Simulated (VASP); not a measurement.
# Y: single point with revPBE

The system is Y.

```
Y
1.0
     0.00000    3.81318    3.81318
     3.81318    0.00000    3.81318
     3.81318    3.81318    0.00000
Y
2
Direct
  0.12500 0.12500 0.12500
  0.87500 0.87500 0.87500
```

This isn't the form of Y at room conditions, which is hcp.

- Program: VASP 6.6.1
- Task: single point
- Functional: revPBE
- Potentials or basis: VASP PAW PBE potentials, release 64 (Y_sv)
- Cutoff: 500 eV
- k mesh: 9 × 9 × 9
- Occupations: fermi-dirac, width 0.1 eV
- Spin: no spin polarisation

| Property | Result |
| --- | --- |
| Pressure | -0.4 GPa |
| Band gap on the k mesh | zero (bands 11 and 12 overlap by 0.89 eV) |

Levels at points of the mesh, in eV from the Fermi level:
```tsv
k point	band 9	band 10	band 11	band 12	band 13	band 14
(0.00, 0.00, 0.00)	-3.40	0.17	0.17	0.30	0.30	0.30
```

It took 54 s on 1 thread of Intel Xeon 8481C, with other jobs on the host, peak memory 0.27 GiB.

Caveat: the PAW data sets were made with another functional, which shifts forces and pressure a little.
